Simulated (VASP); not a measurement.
# MgB2 (P6/mmm) in VASP: relaxation of cell and atoms with r2SCAN

Aim: the relaxation of cell and atoms of MgB2 with r2SCAN.

Program: VASP 6.6.1. These are calculated values, not measurements. Logs are shortened: lines on timing, memory, paths and dates and some standing lists are left out, and cuts for length are marked.

### Step 1. The cell of the first run

Symmetry: P6/mmm, No. 191, hexagonal system. Conventional cell: a = 3.085 Å, b = 3.085 Å, c = 3.523 Å, α = 90.00°, β = 90.00°, γ = 120.00°. Within 3.3 Å of Mg (site symmetry 6/mmm) lie 12 B at 2.51 Å and 6 Mg at 3.08 to 3.09 Å. B (site symmetry -6m2) has 3 B at 1.78 Å within 2.4 Å.

### Step 2. Relaxation of cell and atoms, r2SCAN

The input, POSCAR:

```
MgB2
1.0
    3.0850000000      0.0000000000      0.0000000000
   -1.5425000000      2.6716883707      0.0000000000
    0.0000000000      0.0000000000      3.5230000000
Mg B
1 2
Direct
    0.0000000000      0.0000000000      0.0000000000
    0.3333333333      0.6666666667      0.5000000000
    0.6666666667      0.3333333333      0.5000000000
```

The input, INCAR.step1:

```
ALGO = Normal ; EDIFF = 1E-4
ENCUT = 600 ; GGA = PE
ISMEAR = -1 ; LASPH = T
LCHARG = F ; LREAL = F
LWAVE = T ; NELM = 60
PREC = Accurate ; SIGMA = 0.1
```

The input, INCAR.step2:

```
ALGO = Normal ; EDIFF = 1E-6
EDIFFG = -0.002 ; ENCUT = 600
IBRION = 2 ; ISIF = 3
ISMEAR = -1 ; ISTART = 1
LASPH = T ; LCHARG = F
LMIXTAU = T ; LREAL = F
LWAVE = F ; METAGGA = R2SCAN
NELM = 60 ; NSW = 100
PREC = Accurate ; SIGMA = 0.1
```

The input, KPOINTS:

```
k-points
0
Gamma
  12 12 8
```

Potentials or basis: VASP PAW PBE potentials, release 64 (Mg, B).

Command:

```bash
$ cat potpaw_PBE.64/Mg/POTCAR potpaw_PBE.64/B/POTCAR > POTCAR
$ cp INCAR.step1 INCAR
$ mpirun -np 1 vasp_std > vasp.out
$ cp INCAR.step2 INCAR
$ mpirun -np 1 vasp_std > vasp.out
```

OUTCAR:

```text
EDIFF = 1E-6
   EDIFFG = -0.002
   ENCUT = 600
   IBRION = 2
   ISIF = 3
   ISMEAR = -1
   ISTART = 1
   LASPH = T
   LREAL = F
   METAGGA = R2SCAN
   NELM = 60
   NSW = 100
   PREC = Accurate

 ion  position               nearest neighbor table
   1  0.000  0.000  0.000-   2 2.51   3 2.51   2 2.51   3 2.51   3 2.51   3 2.51   2 2.51   2 2.51
                             3 2.51   3 2.51   2 2.51   2 2.51
   2  0.333  0.667  0.500-   3 1.78   3 1.78   3 1.78   1 2.51   1 2.51   1 2.51   1 2.51   1 2.51
                             1 2.51
   3  0.667  0.333  0.500-   2 1.78   2 1.78   2 1.78   1 2.51   1 2.51   1 2.51   1 2.51   1 2.51
                             1 2.51

  LATTYP: Found a hexagonal cell.
 ALAT       =     3.0850000000
 C/A-ratio  =     1.1419773096

  Lattice vectors:

 A1 = (   3.0850000000,   0.0000000000,   0.0000000000)
 A2 = (  -1.5425000000,   2.6716883707,   0.0000000000)
 A3 = (   0.0000000000,   0.0000000000,   3.5230000000)

Analysis of symmetry for initial positions (statically):
=====================================================================
 Subroutine PRICEL returns:
 Original cell was already a primitive cell.

 Routine SETGRP: Setting up the symmetry group for a
 hexagonal supercell.

 Subroutine GETGRP returns: Found 24 space group operations
 (whereof 24 operations were pure point group operations)
 out of a pool of 24 trial point group operations.

The static configuration has the point symmetry D_6h.

Analysis of symmetry for dynamics (positions and initial velocities):
=====================================================================
 Subroutine PRICEL returns:
 Original cell was already a primitive cell.

 Routine SETGRP: Setting up the symmetry group for a
 hexagonal supercell.

 Subroutine GETGRP returns: Found 24 space group operations
 (whereof 24 operations were pure point group operations)
 out of a pool of 24 trial point group operations.

The dynamic configuration has the point symmetry D_6h.

 Subroutine INISYM returns: Found 24 space group operations
 (whereof 24 operations are pure point group operations),
 and found     1 'primitive' translations

----------------------------------------------------------------------------------------

                                     Primitive cell

  volume of cell :      29.0371

  direct lattice vectors                    reciprocal lattice vectors
[... 117 lines left out ...]
   IVDW    =     0    specifies the selected vdW correction
   LEPSILON=     F    determine dielectric tensor
   LRPA    =     F    only Hartree local field effects (RPA)
 conjugate gradient relaxation of ions
 non-spin polarized calculation
  energy-cutoff  :      600.00
  volume of cell :       29.04
 maximum number of plane-waves:       986
 NGX is ok and might be reduce to    28

--------------------------------------- Ionic step        1  -------------------------------------------

 number of electron       8.0000000 magnetization

 Free energy of the ion-electron system (eV)
  ---------------------------------------------------
  ext. energy  EPLUGINS =         0.00000000
  ---------------------------------------------------
  free energy    TOTEN  =       -19.41315729 eV

  energy without entropy =      -19.39130314  energy(sigma->0) =      -19.40223022

------------------------ aborting loop because EDIFF is reached ----------------------------------------

  FORCE on cell =-STRESS in cart. coord.  units (eV):
  Direction    XX          YY          ZZ          XY          YZ          ZX
  --------------------------------------------------------------------------------------
  -------------------------------------------------------------------------------------
  Total       -0.5041454     -0.5041454     -0.4016798      0.0000000     -0.0000000      0.0000000
  in kB      -27.8171583    -27.8171583    -22.1634298      0.0000000     -0.0000000      0.0000000
  external PRESSURE =     -25.9325821 kB  Pullay stress =       0.0000000 kB
[... 92 lines left out ...]
  FREE ENERGIE OF THE ION-ELECTRON SYSTEM (eV)
  ---------------------------------------------------
  free  energy   TOTEN  =       -19.4170899206 eV

  energy  without entropy=      -19.3952576135  energy(sigma->0) =      -19.40617377

[... ionic steps 4 to 7 ...]

--------------------------------------- Ionic step        8  -------------------------------------------

 number of electron       8.0000000 magnetization

------------------------ aborting loop because EDIFF is reached ----------------------------------------
[... 69 lines left out ...]
--------------------------------------- Ionic step       10  -------------------------------------------

 number of electron       8.0000000 magnetization

 Free energy of the ion-electron system (eV)
  ---------------------------------------------------
  ext. energy  EPLUGINS =         0.00000000
  ---------------------------------------------------
  free energy    TOTEN  =       -19.41722875 eV

  energy without entropy =      -19.39557245  energy(sigma->0) =      -19.40640060

 E-fermi :   5.4212     XC(G=0): -11.6004

 val. band max:        5.3429849521   @ k =   0.0833  -0.0000   0.2500
 cond. band min:       5.4316969229   @ k =   0.2500   0.2500   0.0000
 fundamental gap:      0.0887119708
 Fermi energy:         5.4212402648

 k-point     1 :       0.0000    0.0000    0.0000
  band No.  band energies     occupation
      1      -7.9242      2.00000
      2       2.2533      2.00000
      3       5.7901      0.04878
      4       5.7901      0.04878
      5       7.4400      0.00000
      6      12.0763      0.00000
      7      12.0763      0.00000
      8      14.0399      0.00000
[... 243 lines left out ...]
 k-point    24 :       0.3333   -0.0000    0.1250
  band No.  band energies     occupation
      1      -5.7764      2.00000
      2       0.0058      2.00000
      3       3.2518      2.00000
      4       3.5742      2.00000
      5       9.4947      0.00000
      6      10.4675      0.00000
      7      11.5386      0.00000
      8      15.9442      0.00000

 [... further k-points ...]

------------------------ aborting loop because EDIFF is reached ----------------------------------------

  FORCE on cell =-STRESS in cart. coord.  units (eV):
  Direction    XX          YY          ZZ          XY          YZ          ZX
  --------------------------------------------------------------------------------------
  -------------------------------------------------------------------------------------
  Total        0.0024224      0.0024224      0.0001703      0.0000000     -0.0000000      0.0000000
  in kB        0.1359997      0.1359997      0.0095595      0.0000000     -0.0000000      0.0000000
  external PRESSURE =       0.0938530 kB  Pullay stress =       0.0000000 kB
[... 18 lines left out ...]
  FREE ENERGIE OF THE ION-ELECTRON SYSTEM (eV)
  ---------------------------------------------------
  free  energy   TOTEN  =       -19.4172287549 eV

  energy  without entropy=      -19.3955724471  energy(sigma->0) =      -19.40640060

 reached required accuracy - stopping structural energy minimisation
```

OUTCAR.step1:

```text
EDIFF = 1E-4
   ENCUT = 600
   GGA = PE
   ISMEAR = -1
   LASPH = T
[... 492 lines left out ...]
      0.00000      0.00000      0.00000        -0.000000      0.000000      0.000000
     -0.00000      1.78113      1.76150        -0.000000     -0.000000     -0.000000
      1.54250      0.89056      1.76150         0.000000      0.000000      0.000000
 -----------------------------------------------------------------------------------
    total drift:                                0.000000      0.000000     -0.000000

  FREE ENERGIE OF THE ION-ELECTRON SYSTEM (eV)
  ---------------------------------------------------
  free  energy   TOTEN  =       -15.3352570914 eV

  energy  without entropy=      -15.3117148631  energy(sigma->0) =      -15.32348598
```

OSZICAR.step1:

```text
N       E                     dE             d eps       ncg     rms          rms(c)
DAV:   1     0.945793750706E+01    0.94579E+01   -0.42834E+03  1600   0.950E+02
DAV:   2    -0.166531402434E+02   -0.26111E+02   -0.24936E+02  2208   0.120E+02
DAV:   3    -0.170061788492E+02   -0.35304E+00   -0.35085E+00  1984   0.170E+01
DAV:   4    -0.170068381764E+02   -0.65933E-03   -0.65929E-03  2360   0.641E-01
DAV:   5    -0.170068387972E+02   -0.62083E-06   -0.62082E-06  1960   0.123E-02    0.522E+00
DAV:   6    -0.155889760013E+02    0.14179E+01   -0.23786E+00  1648   0.849E+00    0.250E+00
DAV:   7    -0.153402997470E+02    0.24868E+00   -0.12015E+00  1824   0.591E+00    0.747E-01
DAV:   8    -0.153414819326E+02   -0.11822E-02   -0.81937E-02  1656   0.196E+00    0.328E-01
DAV:   9    -0.153352576461E+02    0.62243E-02   -0.20554E-02  1656   0.792E-01    0.518E-02
DAV:  10    -0.153352570914E+02    0.55468E-06   -0.86894E-04  2312   0.204E-01
   1 F= -.15335257E+02 E0= -.15323486E+02  d E =-.235422E-01
```

Run time: 4 min. Hardware: 1 thread of Intel Xeon 8481C, shared host; peak memory 0.2 GiB.

Results:

```yaml
Free_energy: -19.4172 eV
Relaxed_volume: 9.51 Å³/atom
Relaxed_cell: a = 3.069 Å, b = 3.069 Å, c = 3.499 Å, α = 90.00°, β = 90.00°, γ = 120.00°
Space_group_after_relaxing_to_0.1_Å: P6/mmm (No. 191)
Energy_gained_by_relaxing: 1.4 meV/atom
Ionic_steps: 10
Pressure_after_relaxing: 0.0 GPa
Band_gap_on_the_k_mesh: zero (bands 4 and 5 overlap by 4.05 eV)
```

Step by step:
```csv
step,energy change (eV),largest force (eV/Å),pressure (GPa),volume (Å³)
1,0.0000,0.0000,-2.59,29.04
2,-0.0033,0.0000,1.02,28.38
3,-0.0039,0.0000,-0.02,28.56
4,-0.0039,0.0000,-0.07,28.57
5,-0.0041,0.0000,-0.05,28.55
6,-0.0041,0.0000,-0.04,28.54
7,-0.0041,0.0000,-0.03,28.54
8,-0.0041,0.0000,-0.04,28.55
9,-0.0041,0.0000,-0.03,28.55
10,-0.0041,0.0000,0.01,28.54
```

Final structure:
```
CELL_PARAMETERS angstrom
3.06891 0.00000 0.00000
-1.53445 2.65775 0.00000
0.00000 0.00000 3.49879
ATOMIC_POSITIONS crystal
Mg 0.00000 0.00000 0.00000
B 0.33333 0.66667 0.50000
B 0.66667 0.33333 0.50000
```

Caveat: the PAW data sets were made with another functional, which shifts forces and pressure a little.

The gap in the log of VASP goes by the Fermi energy; the results here count the filled bands.